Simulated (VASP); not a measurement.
# CoPtO2 (R-3m) in VASP: notebook

The runs below take CoPtO2 through single point, with PBE.

Everything below comes from runs of VASP 6.6.1. Logs are shortened: lines on timing, memory, paths and dates and some standing lists are left out, and cuts for length are marked.

### Step 1. The cell of the first run

It takes space group R-3m (No. 166, trigonal). The conventional cell has a = 2.825 Å, b = 2.825 Å, c = 17.818 Å, α = 90.00°, β = 90.00°, γ = 120.00°. Within 2.6 Å of Pt (site symmetry -3m) lie 2 O at 2.00 Å. Within 2.5 Å of Co (site symmetry -3m) lie 6 O at 1.90 Å. Within 2.6 Å of O (site symmetry 3m) lie 3 Co at 1.90 Å and 1 Pt at 2.00 Å and 3 O at 2.53 Å.

### Step 2. Single point, PBE

The input, INCAR:

```
PREC = Accurate
ENCUT = 520
EDIFF = 1E-6
ISMEAR = -1
SIGMA = 0.05
LREAL = False
LASPH = True
NELM = 100
ALGO = Normal
ISIF = 2
LWAVE = False
LCHARG = True
GGA = PE
LELF = True
LVHAR = True
NBANDS = 24
```

The input, KPOINTS:

```
Automatic mesh
0
Gamma
  11 11 11
```

The input, POSCAR:

```
CoPtO2
1.0
    1.4122699173      0.8153744169      5.9393891094
   -1.4122699173      0.8153744169      5.9393891094
    0.0000000000     -1.6307488338      5.9393891094
Pt Co O
1 1 2
Direct
    0.0000000000      0.0000000000      0.0000000000
    0.5000000000      0.5000000000      0.5000000000
    0.1122440300      0.1122440300      0.1122440300
    0.8877559700      0.8877559700      0.8877559700
```

Potentials or basis: VASP PAW PBE potentials, release 64 (Pt, Co, O).

Command:

```
cat potpaw_PBE.64/Pt/POTCAR potpaw_PBE.64/Co/POTCAR potpaw_PBE.64/O/POTCAR > POTCAR
mpirun -np 1 vasp_std > vasp.out
```

OUTCAR:

```text
PREC = Accurate
   ENCUT = 520
   EDIFF = 1E-6
   ISMEAR = -1
   LREAL = False
   LASPH = True
   NELM = 100
   ISIF = 2
   GGA = PE

 ion  position               nearest neighbor table
   1  0.000  0.000  0.000-   3 2.00   4 2.00
   2  0.500  0.500  0.500-   3 1.90   4 1.90   3 1.90   3 1.90   4 1.90   4 1.90
   3  0.112  0.112  0.112-   2 1.90   2 1.90   2 1.90   1 2.00
   4  0.888  0.888  0.888-   2 1.90   2 1.90   2 1.90   1 2.00

  LATTYP: Found a trigonal (rhomboedric) cell.
 ALAT       =     6.1591951383
 COS(alpha) =     0.8948480128

  Lattice vectors:

 A1 = (   1.4122699173,   0.8153744169,   5.9393891094)
 A2 = (  -1.4122699173,   0.8153744169,   5.9393891094)
 A3 = (   0.0000000000,  -1.6307488338,   5.9393891094)

Analysis of symmetry for initial positions (statically):
=====================================================================
 Subroutine PRICEL returns:
 Original cell was already a primitive cell.

 Routine SETGRP: Setting up the symmetry group for a
 trigonal (rhombohedral) supercell.

 Subroutine GETGRP returns: Found 12 space group operations
 (whereof 12 operations were pure point group operations)
 out of a pool of 12 trial point group operations.

The static configuration has the point symmetry D_3d.

Analysis of symmetry for dynamics (positions and initial velocities):
=====================================================================
 Subroutine PRICEL returns:
 Original cell was already a primitive cell.

 Routine SETGRP: Setting up the symmetry group for a
 trigonal (rhombohedral) supercell.

 Subroutine GETGRP returns: Found 12 space group operations
 (whereof 12 operations were pure point group operations)
 out of a pool of 12 trial point group operations.

The dynamic configuration has the point symmetry D_3d.

 Subroutine INISYM returns: Found 12 space group operations
 (whereof 12 operations are pure point group operations),
 and found     1 'primitive' translations

----------------------------------------------------------------------------------------

                                     Primitive cell

  volume of cell :      41.0363

  direct lattice vectors                    reciprocal lattice vectors
     1.412269917  0.815374417  5.939389109     0.354039971  0.204405072  0.056122495
    -1.412269917  0.815374417  5.939389109    -0.354039971  0.204405072  0.056122495
     0.000000000 -1.630748834  5.939389109     0.000000000 -0.408810145  0.056122495

  length of vectors
     6.159195138  6.159195138  6.159195138     0.412644482  0.412644482  0.412644482

  position of ions in fractional coordinates (direct lattice)
     0.000000000  0.000000000  0.000000000
     0.500000000  0.500000000  0.500000000
     0.112244030  0.112244030  0.112244030
     0.887755970  0.887755970  0.887755970

  ion indices of the primitive-cell ions
   primitive index   ion index
                 1           1
                 2           2
                 3           3
                 4           4

----------------------------------------------------------------------------------------

 KPOINTS: Automatic mesh

Automatic generation of k-mesh.
 Grid dimensions read from file:
 generate k-points for:   11   11   11

 Generating k-lattice:

  Cartesian coordinates                     Fractional coordinates (reciprocal lattice)
     0.032185452  0.018582279  0.005102045     0.090909091  0.000000000  0.000000000
    -0.032185452  0.018582279  0.005102045     0.000000000  0.090909091  0.000000000
     0.000000000 -0.037164559  0.005102045     0.000000000  0.000000000  0.090909091

  Length of vectors
     0.037513135  0.037513135  0.037513135

  Shift w.r.t. Gamma in fractional coordinates (k-lattice)
     0.000000000  0.000000000  0.000000000

 Subroutine IBZKPT returns following result:
 ===========================================

 Found    146 irreducible k-points:

 Following reciprocal coordinates:
            Coordinates               Weight
  0.000000  0.000000  0.000000      1.000000
  0.090909 -0.000000  0.000000      6.000000
  0.181818 -0.000000 -0.000000      6.000000
  0.272727 -0.000000  0.000000      6.000000
  0.363636  0.000000 -0.000000      6.000000
  0.454545 -0.000000  0.000000      6.000000
[... 16 lines left out ...]
 -0.272727  0.181818 -0.000000     12.000000
 -0.181818  0.181818  0.000000      6.000000
 [... further k-points ...]
   k-points           NKPTS =    146   k-points in BZ     NKDIM =    146   number of bands    NBANDS=     24
   number of dos      NEDOS =    301   number of ions     NIONS =      4
   total plane-waves  NPLWV = 110592
   dimension x,y,z NGX =    48 NGY =   48 NGZ =   48
   dimension x,y,z NGXF=    96 NGYF=   96 NGZF=   96
   ions per type =               1   1   2
   NGX,Y,Z   is equivalent  to a cutoff of  12.96, 12.96, 12.96 a.u.
   NGXF,Y,Z  is equivalent  to a cutoff of  25.91, 25.91, 25.91 a.u.
 SYSTEM =  unknown system
   PREC   = accura    normal or accurate (medium, high low for compatibility)
   ISTART =      0    job   : 0-new  1-cont  2-samecut
   ICHARG =      2    charge: 1-file 2-atom 10-const
   ISPIN  =      1    spin polarized calculation?
   LNONCOLLINEAR =      F non collinear calculations
   LSORBIT =      F    spin-orbit coupling
   LASPH  =      T    aspherical Exc in radial PAW
   ENCUT  =  520.0 eV  38.22 Ry    6.18 a.u.  11.45 11.45 11.45*2*pi/ulx,y,z
   NELM   =    100;   NELMIN=  2; NELMDL= -5     # of ELM steps
   EDIFF  = 0.1E-05   stopping-criterion for ELM
   LREAL  =      F    real-space projection
[... 7 lines left out ...]
   TEBEG  =    0.0;   TEEND  =   0.0 temperature during run
   PSTRESS=    0.0 pullay stress
   NELECT =      31.0000    total number of electrons
   NUPDOWN=      -1.0000    fix difference up-down
   EMIN   =  10.00;   EMAX   =-10.00  energy-range for DOS
   EFERMI =   0.00;   METHOD = LEGACY
   ISMEAR =    -1;   SIGMA  =   0.05  broadening in eV -4-tet -1-fermi 0-gaus
   EFERMI_NEDOS =   21; number of points for ismear=-14 and -15
   IALGO  =     38    algorithm
   IMIX   =      4    mixing-type and parameters
     AMIX     =   0.40;   BMIX     =  1.00
     AMIX_MAG =   1.60;   BMIX_MAG =  1.00
  volume/ion in A,a.u.               =      10.26        69.23
  Fermi-wavevector in a.u.,A,eV,Ry     =   1.490983  2.817550 30.246177  2.223031
  Thomas-Fermi vector in A             =   2.603696
   LORBIT       =      0    0 simple, 1 ext, 2 COOP (PROOUT), +10 PAW based schemes
   GGA     = PE    functional components
   LHFCALC =     F    Hartree Fock is set to
   AEXX    =    0.0000 exact exchange contribution
   IVDW    =     0    specifies the selected vdW correction
   LEPSILON=     F    determine dielectric tensor
   LRPA    =     F    only Hartree local field effects (RPA)
 non-spin polarized calculation
  energy-cutoff  :      520.00
  volume of cell :       41.04
 maximum number of plane-waves:      1120
 NGX is ok and might be reduce to    48
   NGX = 23   NGY = 23   NGZ = 23

 number of electron      30.9999999 magnetization

 Free energy of the ion-electron system (eV)
  ---------------------------------------------------
  ext. energy  EPLUGINS =         0.00000000
  ---------------------------------------------------
  free energy    TOTEN  =       -26.45597816 eV

  energy without entropy =      -26.45149596  energy(sigma->0) =      -26.45373706

 E-fermi :   8.7882     XC(G=0): -12.6851

 val. band max:        8.7165316543   @ k =  -0.3636  -0.3636   0.0909
 cond. band min:       8.8595065801   @ k =   0.4545   0.4545   0.0000
 fundamental gap:      0.1429749258
 Fermi energy:         8.7882075667

 k-point     1 :       0.0000    0.0000    0.0000
  band No.  band energies     occupation
      1     -12.8856      2.00000
      2     -10.9830      2.00000
      3      -0.9359      2.00000
      4       1.7042      2.00000
      5       2.2011      2.00000
      6       2.2011      2.00000
[... 16 lines left out ...]
     23      24.4309      0.00000
     24      26.1472      0.00000

 k-point     2 :       0.0909   -0.0000    0.0000
  band No.  band energies     occupation
      1     -12.7900      2.00000
      2     -10.9746      2.00000
      3      -0.8125      2.00000
      4       1.9171      2.00000
      5       1.9469      2.00000
      6       2.2470      2.00000
[... 16 lines left out ...]
     23      24.6016      0.00000
     24      25.1594      0.00000

 k-point     3 :       0.1818   -0.0000   -0.0000
  band No.  band energies     occupation
      1     -12.5216      2.00000
      2     -10.9551      2.00000
      3      -0.4838      2.00000
      4       1.4326      2.00000
      5       2.3705      2.00000
      6       2.4703      2.00000
[... 16 lines left out ...]
     23      23.5325      0.00000
     24      23.9415      0.00000

 k-point     4 :       0.2727   -0.0000    0.0000
  band No.  band energies     occupation
      1     -12.1364      2.00000
      2     -10.9423      2.00000
      3      -0.0600      2.00000
      4       1.0200      2.00000
      5       2.3578      2.00000
      6       2.5349      2.00000
[... 16 lines left out ...]
     23      22.3799      0.00000
     24      23.2180      0.00000

 k-point     5 :       0.3636    0.0000   -0.0000
  band No.  band energies     occupation
      1     -11.7250      2.00000
      2     -10.9626      2.00000
      3       0.2847      2.00000
      4       0.7025      2.00000
      5       1.8442      2.00000
      6       2.6946      2.00000
[... 16 lines left out ...]
     23      21.9708      0.00000
     24      23.5299      0.00000

 k-point     6 :       0.4545   -0.0000    0.0000
  band No.  band energies     occupation
      1     -11.4073      2.00000
      2     -11.0338      2.00000
      3       0.3894      2.00000
      4       0.4570      2.00000
      5       1.8632      2.00000
      6       2.8034      2.00000
[... 16 lines left out ...]
     23      22.1788      0.00000
     24      23.0211      0.00000
[... 379 lines left out ...]
 k-point    21 :      -0.4545    0.1818   -0.0000
  band No.  band energies     occupation
      1     -11.3176      2.00000
      2     -11.0105      2.00000
      3       0.5286      2.00000
      4       0.7739      2.00000
      5       1.8049      2.00000
      6       2.3719      2.00000
[... 16 lines left out ...]
     23      21.7813      0.00000
     24      22.2644      0.00000

 k-point    22 :      -0.3636    0.1818    0.0000
  band No.  band energies     occupation
      1     -11.3679      2.00000
      2     -10.9543      2.00000
      3       0.4834      2.00000
      4       0.7656      2.00000
      5       1.7660      2.00000
      6       2.3168      2.00000
[... 16 lines left out ...]
     23      21.7360      0.00000
     24      21.9200      0.00000

 k-point    23 :      -0.2727    0.1818   -0.0000
  band No.  band energies     occupation
      1     -11.6254      2.00000
      2     -10.9044      2.00000
      3       0.3216      2.00000
      4       0.9013      2.00000
      5       1.7504      2.00000
      6       2.3779      2.00000
[... 16 lines left out ...]
     23      21.1250      0.00000
     24      21.5360      0.00000

 k-point    24 :      -0.1818    0.1818    0.0000
  band No.  band energies     occupation
      1     -11.9659      2.00000
      2     -10.9020      2.00000
      3       0.0487      2.00000
      4       1.0054      2.00000
      5       2.0533      2.00000
      6       2.5537      2.00000
[... 16 lines left out ...]
     23      21.8507      0.00000
     24      21.9490      0.00000

 [... further k-points ...]

------------------------ aborting loop because EDIFF is reached ----------------------------------------

  FORCE on cell =-STRESS in cart. coord.  units (eV):
  Direction    XX          YY          ZZ          XY          YZ          ZX
  --------------------------------------------------------------------------------------
  -------------------------------------------------------------------------------------
  Total        1.5979769      1.5979769      1.4434380      0.0000000     -0.0000000      0.0000000
  in kB       62.3897512     62.3897512     56.3560964      0.0000000     -0.0000000      0.0000000
  external PRESSURE =      60.3785329 kB  Pullay stress =       0.0000000 kB

 VOLUME and BASIS-vectors are now :
 -----------------------------------------------------------------------------
  energy-cutoff  :      520.00
  volume of cell :       41.04
      direct lattice vectors                 reciprocal lattice vectors
     1.412269917  0.815374417  5.939389109     0.354039971  0.204405072  0.056122495
    -1.412269917  0.815374417  5.939389109    -0.354039971  0.204405072  0.056122495
     0.000000000 -1.630748834  5.939389109     0.000000000 -0.408810145  0.056122495

 POSITION                                       TOTAL-FORCE (eV/Angst)
 -----------------------------------------------------------------------------------
      0.00000      0.00000      0.00000         0.000000      0.000000      0.000000
      0.00000      0.00000      8.90908        -0.000000      0.000000      0.000000
      0.00000      0.00000      1.99998         0.000000      0.000000     -0.109656
      0.00000      0.00000     15.81818         0.000000     -0.000000      0.109656
 -----------------------------------------------------------------------------------
    total drift:                                0.000000      0.000000     -0.000000

  FREE ENERGIE OF THE ION-ELECTRON SYSTEM (eV)
  ---------------------------------------------------
  free  energy   TOTEN  =       -26.4559781596 eV

  energy  without entropy=      -26.4514959571  energy(sigma->0) =      -26.45373706
```

Wall time 4.3 min (1 thread of Intel Xeon 6975P-C (Granite Rapids), shared host); peak memory 0.43 GiB.

Results:

- Free energy: -26.4560 eV
- Pressure: 6.0 GPa
- Largest force: 0.110 eV/Å
- Band gap on the k mesh: zero (an odd number of electrons rules out a gap without spin polarisation)

Forces on the atoms (eV/Å):
```
Pt   0.000  0.000  0.000
Co   0.000  0.000  0.000
O    0.000  0.000 -0.110
O    0.000  0.000  0.110
```

Caveat: the cell stands under pressure; spin-orbit coupling is left out, which moves the levels of the heavy elements; an odd number of electrons without spin polarisation forces a metal; a magnetic or distorted state may lie lower; the run has no spin polarisation; semilocal functionals often make such compounds metallic where correlation or magnetic order opens a gap, which also shifts bond lengths. Spin polarisation is off, so any magnetic state and its effect on volume and gap are missing.

### Step 3. Single point, PBE, collinear spin, ferromagnetic start

The input, INCAR:

```
SYSTEM = CoPtO2
ALGO = Normal ; EDIFF = 1E-7
ENCUT = 520 ; GGA = PE
ISIF = 2 ; ISMEAR = -1
ISPIN = 2 ; LASPH = .TRUE.
LCHARG = .FALSE. ; LMAXMIX = 4
LORBIT = 11 ; LREAL = .FALSE.
LWAVE = .FALSE. ; MAGMOM = 0 0.19 0 0
NBANDS = 28 ; NELM = 150
PREC = Accurate ; SIGMA = 0.05
```

The input, KPOINTS:

```
k-points
0
G
  11 11 11
  0 0 0
```

POSCAR is that of step 2.

Potentials or basis: VASP PAW PBE potentials, release 64 (Pt, Co, O).

Command:

```
cat potpaw_PBE.64/Pt/POTCAR potpaw_PBE.64/Co/POTCAR potpaw_PBE.64/O/POTCAR > POTCAR
mpirun -np 1 vasp_std > vasp.out
```

Wall time 11 min (1 thread of Intel Xeon 6975P-C (Granite Rapids), shared host); peak memory 0.6 GiB.

The run converged. Its results:

* Free energy: -26.4560 eV
* Pressure: 6.0 GPa
* Largest force: 0.109 eV/Å
* Net moment: 0.00 μB per cell
* Valence electrons inside the program's atomic spheres: Pt 9.23; Co 8.46; O 5.01

Forces on the atoms (eV/Å):
```
Pt   0.000  0.000  0.000
Co   0.000  0.000  0.000
O    0.000  0.000 -0.109
O    0.000  0.000  0.109
```

Stress tensor (GPa, compression positive):
```
6.23 0.00 0.00
0.00 6.23 0.00
0.00 0.00 5.64
```

Levels at points of the mesh, in eV from the Fermi level:
Spin up:
```
           k point  band 14  band 15  band 16  band 17  band 18  band 19
(0.00, 0.00, 0.00)    -1.66    -1.66    -1.60     1.80     1.80     2.72
```
Spin down:
```
           k point  band 14  band 15  band 16  band 17  band 18  band 19
(0.00, 0.00, 0.00)    -1.66    -1.66    -1.60     1.80     1.80     2.72
```

Caveat: the cell stands under pressure; spin-orbit coupling is left out, which moves the levels of the heavy elements; semilocal functionals often make such compounds metallic where correlation or magnetic order opens a gap, which also shifts bond lengths.
